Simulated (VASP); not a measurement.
Write the native input for VASP 6.6.1 that does the following.

* Task: single point
* Functional: PBE
* Dispersion: D3(BJ)
* Potentials or basis: VASP PAW PBE potentials, release 64 (Si, Ge_d, H)
* Cutoff: 410 eV
* k mesh: 6 × 6 × 1
* Occupations: gaussian, width 0.1 eV
* Spin: no spin polarisation
* Dipole correction: yes
* Further INCAR settings: ALGO = Normal; EDIFF = 1e-06; NBANDS = 48; NELMDL = -8

The structure of Si2Ge2H lies in POSCAR:

```
Si2Ge2H
1.0
    7.8413017966     -0.0000000001      0.0000000000
   -3.9206508982      6.7907665546      0.0000000000
    0.0000000000      0.0000000000     18.5880098198
Si Ge H
4 4 2
Direct
    0.1666666667      0.3333333333      0.2468263071
    0.1666666667      0.8333333333      0.2468263071
    0.6666666667      0.3333333333      0.2468263071
    0.6666666667      0.8333333333      0.2468263071
    0.3333333333      0.1666666667      0.2151924837
    0.3333333333      0.6666666667      0.2151924837
    0.8333333333      0.1666666667      0.2151924837
    0.8333333333      0.6666666667      0.2151924837
    0.6949620309      0.8050379691      0.3226816576
    0.8050379691      0.6949620309      0.3226816576
```

The input as run:

INCAR

```
SYSTEM = Si2Ge2H
ALGO = Normal
DIPOL = 0.5 0.5 0.249
EDIFF = 1E-6
ENCUT = 410
GGA = PE
GGA_COMPAT = .FALSE.
IDIPOL = 3
ISIF = 2
ISMEAR = 0
IVDW = 12
LASPH = .TRUE.
LCHARG = .FALSE.
LDIPOL = .TRUE.
LREAL = .FALSE.
LWAVE = .FALSE.
NBANDS = 48
NELM = 120
NELMDL = -8
PREC = Accurate
SIGMA = 0.1
```

KPOINTS

```
k-points
0
G
  6 6 1
  0 0 0
```

Potentials or basis: VASP PAW PBE potentials, release 64 (Si, Ge_d, H).

Run with:

```sh
$ cat potpaw_PBE.64/Si/POTCAR potpaw_PBE.64/Ge_d/POTCAR potpaw_PBE.64/H/POTCAR > POTCAR
$ mpirun -np 1 vasp_std > vasp.out
```

It gave:

The largest force is 1.645 eV/Å, the band gap on the k mesh is zero (bands 37 and 38 overlap by 0.01 eV) and the dispersion energy per atom is -0.146 eV.

Run time: 32 min on 1 thread of Oxide Virtual Turin-like Processor, on a shared host, peak memory 0.94 GiB.
